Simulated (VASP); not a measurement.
# Ta in VASP: notebook

Ta is run at these levels: LDA; tasks: single point, relaxation of the atoms.

All numbers are computed with VASP 6.6.1; they aren't measurements. Logs are shortened: lines on timing, memory, paths and dates and some standing lists are left out, and cuts for length are marked.

**1. The cell of the first run**

The cell holds a slab with vacuum, 4 atoms: a = 3.253 Å, b = 3.253 Å, c = 20.214 Å, α = 90.00°, β = 90.00°, γ = 90.00°.

**2. Single point, LDA**

The input, INCAR:

```
SYSTEM = Ta
PREC = Accurate
ENCUT = 400
EDIFF = 1E-6
ISMEAR = 0
SIGMA = 0.1
LREAL = .FALSE.
LASPH = .TRUE.
NELM = 120
ALGO = Normal
ISIF = 2
LWAVE = .FALSE.
LCHARG = .FALSE.
LDIPOL = .TRUE.
IDIPOL = 3
DIPOL = 0.5 0.5 0.316
NBANDS = 30
GGA_COMPAT = .FALSE.
NELMDL = -8
```

The input, KPOINTS:

```
Automatic mesh
0
G
  8 8 1
  0 0 0
```

The input, POSCAR:

```
Ta
1.0
    3.2528679937      0.0000000000      0.0000000000
    0.0000000000      3.2528679937      0.0000000000
    0.0000000000      0.0000000000     20.2137485622
Ta
4
Direct
    0.5000000000      0.5000000000      0.1978851170
    0.0000000000      0.0000000000      0.2783468875
    0.5000000000      0.5000000000      0.3580282239
    0.0000000000      0.0000000000      0.4310802885
```

Potentials or basis: VASP PAW LDA potentials, release 64 (Ta_pv).

Command:

```bash
$ cat potpaw_LDA.64/Ta_pv/POTCAR > POTCAR
$ mpirun -np 1 vasp_std > vasp.out
```

OUTCAR:

```text
SYSTEM = Ta
   PREC = Accurate
   ENCUT = 400
   EDIFF = 1E-6
   ISMEAR = 0
   LREAL = .FALSE.
   LASPH = .TRUE.
   NELM = 120
   ISIF = 2
   NELMDL = -8

 ion  position               nearest neighbor table
   1  0.500  0.500  0.198-   2 2.82   2 2.82   2 2.82   2 2.82   3 3.24
   2  0.000  0.000  0.278-   3 2.81   3 2.81   3 2.81   3 2.81   1 2.82   1 2.82   1 2.82   1 2.82
                             4 3.09
   3  0.500  0.500  0.358-   4 2.73   4 2.73   4 2.73   4 2.73   2 2.81   2 2.81   2 2.81   2 2.81
                             1 3.24
   4  0.000  0.000  0.431-   3 2.73   3 2.73   3 2.73   3 2.73   2 3.09

  LATTYP: Found a simple tetragonal cell.
 ALAT       =     3.2528679937
 C/A-ratio  =     6.2141312225

  Lattice vectors:

 A1 = (   3.2528679937,   0.0000000000,   0.0000000000)
 A2 = (   0.0000000000,   3.2528679937,   0.0000000000)
 A3 = (   0.0000000000,   0.0000000000,  20.2137485622)

Analysis of symmetry for initial positions (statically):
=====================================================================
 Subroutine PRICEL returns:
 Original cell was already a primitive cell.

 Routine SETGRP: Setting up the symmetry group for a
 simple tetragonal supercell.

 Subroutine GETGRP returns: Found  8 space group operations
 (whereof  8 operations were pure point group operations)
 out of a pool of 16 trial point group operations.

The static configuration has the point symmetry C_4v.

Analysis of symmetry for dynamics (positions and initial velocities):
=====================================================================
 Subroutine PRICEL returns:
 Original cell was already a primitive cell.

 Routine SETGRP: Setting up the symmetry group for a
 simple tetragonal supercell.

 Subroutine GETGRP returns: Found  8 space group operations
 (whereof  8 operations were pure point group operations)
 out of a pool of 16 trial point group operations.

The dynamic configuration has the point symmetry C_4v.

 Subroutine INISYM returns: Found  8 space group operations
 (whereof  8 operations are pure point group operations),
 and found     1 'primitive' translations

----------------------------------------------------------------------------------------

                                     Primitive cell

  volume of cell :     213.8847

  direct lattice vectors                    reciprocal lattice vectors
     3.252867994  0.000000000  0.000000000     0.307421021  0.000000000  0.000000000
     0.000000000  3.252867994  0.000000000     0.000000000  0.307421021  0.000000000
[... 87 lines left out ...]
   POTIM  = 0.5000    time-step for ionic-motion
   TEBEG  =    0.0;   TEEND  =   0.0 temperature during run
   PSTRESS=    0.0 pullay stress
   NELECT =      44.0000    total number of electrons
   NUPDOWN=      -1.0000    fix difference up-down
   EMIN   =  10.00;   EMAX   =-10.00  energy-range for DOS
   EFERMI =   0.00;   METHOD = LEGACY
   ISMEAR =     0;   SIGMA  =   0.10  broadening in eV -4-tet -1-fermi 0-gaus
   EFERMI_NEDOS =   21; number of points for ismear=-14 and -15
   IALGO  =     38    algorithm
   IMIX   =      4    mixing-type and parameters
     AMIX     =   0.40;   BMIX     =  1.00
     AMIX_MAG =   1.60;   BMIX_MAG =  1.00
  volume/ion in A,a.u.               =      53.47       360.84
  Fermi-wavevector in a.u.,A,eV,Ry     =   0.966420  1.826269 12.707395  0.933967
  Thomas-Fermi vector in A             =   2.096220
   LORBIT       =      0    0 simple, 1 ext, 2 COOP (PROOUT), +10 PAW based schemes
   GGA     = CA    functional components
   LHFCALC =     F    Hartree Fock is set to
   AEXX    =    0.0000 exact exchange contribution
   IVDW    =     0    specifies the selected vdW correction
   LEPSILON=     F    determine dielectric tensor
   LRPA    =     F    only Hartree local field effects (RPA)
 non-spin polarized calculation
 Gauss-broadening in eV      SIGMA  =   0.10
  energy-cutoff  :      400.00
  volume of cell :      213.88
 maximum number of plane-waves:      3913
 NGX is ok and might be reduce to    24

 dipolmoment           0.000000      0.000000      0.001456 electrons x Angstroem

 number of electron      44.0000009 magnetization

 dipolmoment           0.000000      0.000000     -0.008985 electrons x Angstroem

 Free energy of the ion-electron system (eV)
  ---------------------------------------------------
  ext. energy  EPLUGINS =         0.00000000
  ---------------------------------------------------
  free energy    TOTEN  =       -47.09956739 eV

  energy without entropy =      -47.07277863  energy(sigma->0) =      -47.08617301

 E-fermi :  -0.6174     XC(G=0):  -5.4357

 val. band max:       -0.6295681636   @ k =   0.1250   0.0000   0.0000
 cond. band min:      -0.6156151860   @ k =   0.3750   0.2500   0.0000
 fundamental gap:      0.0139529776
 Fermi energy:        -0.6174413874

 k-point     1 :       0.0000    0.0000    0.0000
  band No.  band energies     occupation
      1     -35.3047      2.00000
      2     -35.1539      2.00000
      3     -35.1168      2.00000
      4     -35.1168      2.00000
      5     -34.9960      2.00000
      6     -34.9960      2.00000
[... 484 lines left out ...]
     29       3.4679      0.00000
     30       3.5157      0.00000

------------------------ aborting loop because EDIFF is reached ----------------------------------------

 vacuum level on the upper side and lower side of the slab       (xc-potential included)        -0.246        -0.124

  FORCE on cell =-STRESS in cart. coord.  units (eV):
  Direction    XX          YY          ZZ          XY          YZ          ZX
  --------------------------------------------------------------------------------------
  -------------------------------------------------------------------------------------
  Total       -4.4661371     -4.4661371     -0.9711459      0.0000000      0.0000000     -0.0000000
  in kB      -33.4551435    -33.4551435     -7.2747040      0.0000000      0.0000000     -0.0000000
  external PRESSURE =     -24.7283303 kB  Pullay stress =       0.0000000 kB

 VOLUME and BASIS-vectors are now :
 -----------------------------------------------------------------------------
  energy-cutoff  :      400.00
  volume of cell :      213.88
      direct lattice vectors                 reciprocal lattice vectors
     3.252867994  0.000000000  0.000000000     0.307421021  0.000000000  0.000000000
     0.000000000  3.252867994  0.000000000     0.000000000  0.307421021  0.000000000
     0.000000000  0.000000000 20.213748562     0.000000000  0.000000000  0.049471279

 POSITION                                       TOTAL-FORCE (eV/Angst)
 -----------------------------------------------------------------------------------
      1.62643      1.62643      4.00000         0.000000      0.000000      0.728741
      0.00000      0.00000      5.62643        -0.000000     -0.000000     -0.824794
      1.62643      1.62643      7.23709        -0.000000     -0.000000      0.026239
      0.00000      0.00000      8.71375        -0.000000     -0.000000      0.069814
 -----------------------------------------------------------------------------------
    total drift:                                0.000000     -0.000000     -0.000419

  FREE ENERGIE OF THE ION-ELECTRON SYSTEM (eV)
  ---------------------------------------------------
  free  energy   TOTEN  =       -47.0995673942 eV

  energy  without entropy=      -47.0727786328  energy(sigma->0) =      -47.08617301

 vacuum level on the upper side and lower side of the slab         3.338         3.457
```

It took 2.4 min on 1 thread of Intel Xeon (Emerald Rapids), shared host; peak memory 0.23 GiB.

What came out:

| Quantity | Value |
| --- | --- |
| Free energy | -47.0996 eV |
| Largest force | 0.825 eV/Å |
| Band gap on the k mesh | zero (bands 22 and 23 overlap by 0.46 eV) |

Forces in eV/Å, atoms in the order of the input:
```
Ta   0.000  0.000  0.729
Ta   0.000  0.000 -0.825
Ta   0.000  0.000  0.026
Ta   0.000  0.000  0.070
```

Caveat: spin-orbit coupling is left out, which moves the levels of the heavy elements.

**3. Relaxation of the atoms, LDA**

This run uses another cell than the first one.

The input, INCAR:

```
  PREC = Accurate
  ENCUT = 520
  EDIFF = 1E-6
  ISMEAR = 0
  SIGMA = 0.1
  LREAL = False
  LASPH = True
  NELM = 80
  ALGO = Normal
  ISIF = 2
  LWAVE = False
  LCHARG = False
  LDIPOL = True
  IDIPOL = 3
  DIPOL = 0.5 0.5 0.500
  IBRION = 2
  NSW = 70
  EDIFFG = -0.03
```

The input, KPOINTS:

```
regular mesh
0
Gamma
  9 9 1
```

The input, POSCAR:

```
Ta
1.0
    3.2528679937      0.0000000000      0.0000000000
    0.0000000000      3.2528679937      0.0000000000
    0.0000000000      0.0000000000     18.8793019905
Ta
4
Selective dynamics
Direct
    0.5000000000      0.5000000000      0.3707764198  F F F
    0.0000000000      0.0000000000      0.4569254733  F F F
    0.5000000000      0.5000000000      0.5430745267  T T T
    0.0000000000      0.0000000000      0.6292235802  T T T
```

Potentials or basis: VASP PAW LDA potentials, release 64 (Ta_pv).

Command:

```bash
$ cat potpaw_LDA.64/Ta_pv/POTCAR > POTCAR
$ mpirun -np 1 vasp_std > vasp.out
```

OUTCAR:

```text
PREC = Accurate
   ENCUT = 520
   EDIFF = 1E-6
   ISMEAR = 0
   LREAL = False
   LASPH = True
   NELM = 80
   ISIF = 2
   IBRION = 2
   NSW = 70
   EDIFFG = -0.03

 ion  position               nearest neighbor table
   1  0.500  0.500  0.371-   2 2.82   2 2.82   2 2.82   2 2.82   3 3.25
   2  0.000  0.000  0.457-   3 2.82   3 2.82   3 2.82   3 2.82   1 2.82   1 2.82   1 2.82   1 2.82
                             4 3.25
   3  0.500  0.500  0.543-   2 2.82   2 2.82   2 2.82   2 2.82   4 2.82   4 2.82   4 2.82   4 2.82
                             1 3.25
   4  0.000  0.000  0.629-   3 2.82   3 2.82   3 2.82   3 2.82   2 3.25

  LATTYP: Found a simple tetragonal cell.
 ALAT       =     3.2528679937
 C/A-ratio  =     5.8038942948

  Lattice vectors:

 A1 = (   3.2528679937,   0.0000000000,   0.0000000000)
 A2 = (   0.0000000000,   3.2528679937,   0.0000000000)
 A3 = (   0.0000000000,   0.0000000000,  18.8793019905)

Analysis of symmetry for initial positions (statically):
=====================================================================
 Subroutine PRICEL returns:
 Original cell was already a primitive cell.

 Routine SETGRP: Setting up the symmetry group for a
 simple tetragonal supercell.

 Subroutine GETGRP returns: Found 16 space group operations
 (whereof  8 operations were pure point group operations)
 out of a pool of 16 trial point group operations.

The static configuration has the point symmetry C_4v.
 The point group associated with its full space group is D_4h.

Analysis of symmetry for dynamics (positions and initial velocities):
=====================================================================
 Subroutine PRICEL returns:
 Original cell was already a primitive cell.

 Routine SETGRP: Setting up the symmetry group for a
 simple tetragonal supercell.
[... 171 lines left out ...]
  Total       -6.8417868     -6.8417868     -3.6890010      0.0000000      0.0000000      0.0000000
  in kB      -54.8733285    -54.8733285    -29.5869734      0.0000000      0.0000000      0.0000000
  external PRESSURE =     -46.4445435 kB  Pullay stress =       0.0000000 kB
[... 133 lines left out ...]
  FREE ENERGIE OF THE ION-ELECTRON SYSTEM (eV)
  ---------------------------------------------------
  free  energy   TOTEN  =       -47.0876446733 eV

  energy  without entropy=      -47.0613818891  energy(sigma->0) =      -47.07451328

 dipolmoment           0.000000      0.000000      0.001713 electrons x Angstroem

--------------------------------------- Ionic step        5  -------------------------------------------

 number of electron      44.0000009 magnetization

------------------------ aborting loop because EDIFF is reached ----------------------------------------

 vacuum level on the upper side and lower side of the slab       (xc-potential included)        -0.101         0.085

  FORCE on cell =-STRESS in cart. coord.  units (eV):
  Direction    XX          YY          ZZ          XY          YZ          ZX
  --------------------------------------------------------------------------------------
  -------------------------------------------------------------------------------------
  Total       -4.4233049     -4.4233049     -1.1874631      0.0000000      0.0000000     -0.0000000
  in kB      -35.4763270    -35.4763270     -9.5238359      0.0000000      0.0000000     -0.0000000
  external PRESSURE =     -26.8254967 kB  Pullay stress =       0.0000000 kB
[... 63 lines left out ...]
--------------------------------------- Ionic step        7  -------------------------------------------

 number of electron      44.0000009 magnetization

 dipolmoment           0.000000      0.000000     -0.009812 electrons x Angstroem

 Free energy of the ion-electron system (eV)
  ---------------------------------------------------
  ext. energy  EPLUGINS =         0.00000000
  ---------------------------------------------------
  free energy    TOTEN  =       -47.09877288 eV

  energy without entropy =      -47.07270929  energy(sigma->0) =      -47.08574108

 E-fermi :  -0.3823     XC(G=0):  -5.7986

 val. band max:       -0.3936349960   @ k =   0.1111   0.0000   0.0000
 cond. band min:      -0.3715723499   @ k =   0.0000   0.0000   0.0000
 fundamental gap:      0.0220626461
 Fermi energy:        -0.3822960358

 k-point     1 :       0.0000    0.0000    0.0000
  band No.  band energies     occupation
      1     -35.0567      2.00000
      2     -34.9277      2.00000
      3     -34.8676      2.00000
      4     -34.8676      2.00000
      5     -34.7597      2.00000
      6     -34.7597      2.00000
[... 424 lines left out ...]
     25       1.7704      0.00000
     26       1.8629      0.00000

------------------------ aborting loop because EDIFF is reached ----------------------------------------

 vacuum level on the upper side and lower side of the slab       (xc-potential included)        -0.090        -0.021

  FORCE on cell =-STRESS in cart. coord.  units (eV):
  Direction    XX          YY          ZZ          XY          YZ          ZX
  --------------------------------------------------------------------------------------
  -------------------------------------------------------------------------------------
  Total       -4.5616929     -4.5616929     -1.2744103      0.0000000     -0.0000000      0.0000000
  in kB      -36.5862431    -36.5862431    -10.2211805      0.0000000     -0.0000000      0.0000000
  external PRESSURE =     -27.7978889 kB  Pullay stress =       0.0000000 kB
[... 19 lines left out ...]
  FREE ENERGIE OF THE ION-ELECTRON SYSTEM (eV)
  ---------------------------------------------------
  free  energy   TOTEN  =       -47.0987728806 eV

  energy  without entropy=      -47.0727092870  energy(sigma->0) =      -47.08574108

 reached required accuracy - stopping structural energy minimisation

 vacuum level on the upper side and lower side of the slab         3.699         3.760
```

OSZICAR:

```text
N       E                     dE             d eps       ncg     rms          rms(c)
DAV:   1     0.329595315002E+03    0.32960E+03   -0.25331E+04  1028   0.148E+03
DAV:   2    -0.369354058386E+02   -0.36653E+03   -0.36226E+03   948   0.371E+02
DAV:   3    -0.520678327413E+02   -0.15132E+02   -0.14829E+02   984   0.654E+01
[... 94 lines left out ...]
DAV:   3    -0.470988107255E+02    0.48427E-03   -0.60245E-03  1054   0.401E-01    0.455E-02
DAV:   4    -0.470987802780E+02    0.30448E-04   -0.44332E-04  1008   0.122E-01    0.201E-02
DAV:   5    -0.470987725245E+02    0.77535E-05   -0.12372E-04  1004   0.713E-02    0.105E-02
DAV:   6    -0.470987722678E+02    0.25666E-06   -0.13137E-05   912   0.227E-02    0.414E-03
DAV:   7    -0.470987728806E+02   -0.61275E-06   -0.13229E-06   552   0.763E-03
   7 F= -.47098773E+02 E0= -.47085741E+02  d E =-.713520E-03
```

Run time: 2.9 min. Hardware: 1 thread of Intel Xeon 6975P-C (Granite Rapids), shared host; peak memory 0.25 GiB.

Results:

```yaml
Free_energy: -47.0988 eV
Energy_gained_by_relaxing: 18.9 meV/atom
Ionic_steps: 7
Band_gap_on_the_k_mesh: zero (bands 22 and 23 overlap by 0.39 eV)
```

The path:
```csv
step,energy change (eV),largest force on free atoms (eV/Å),pressure (GPa)
1,0.0000,0.9473,-4.64
2,-0.0439,0.5638,-4.09
3,-0.0553,0.3866,-3.56
4,-0.0644,0.3170,-3.32
5,-0.0748,0.1239,-2.68
6,-0.0754,0.0406,-2.82
7,-0.0755,0.0033,-2.78
```

Final structure:
```cif
data_structure
_symmetry_space_group_name_H-M 'P 1'
_symmetry_Int_Tables_number 1
_cell_length_a 3.2529
_cell_length_b 3.2529
_cell_length_c 18.8793
_cell_angle_alpha 90.000
_cell_angle_beta 90.000
_cell_angle_gamma 90.000
_cell_volume 199.76
loop_
_atom_site_label
_atom_site_type_symbol
_atom_site_fract_x
_atom_site_fract_y
_atom_site_fract_z
_atom_site_occupancy
Ta1 Ta 0.50000 0.50000 0.37078 1
Ta2 Ta 0.00000 0.00000 0.45693 1
Ta3 Ta 0.50000 0.50000 0.54249 1
Ta4 Ta 0.00000 0.00000 0.62105 1
```

Levels at points of the mesh, in eV from the Fermi level:
```tsv
k point	band 20	band 21	band 22	band 23	band 24	band 25
(0.00, 0.00, 0.00)	-0.16	0.01	0.30	0.30	0.43	0.57
```

Caveat: spin-orbit coupling is left out, which moves the levels of the heavy elements.

The gap in the log of VASP goes by the Fermi energy; the results here count the filled bands.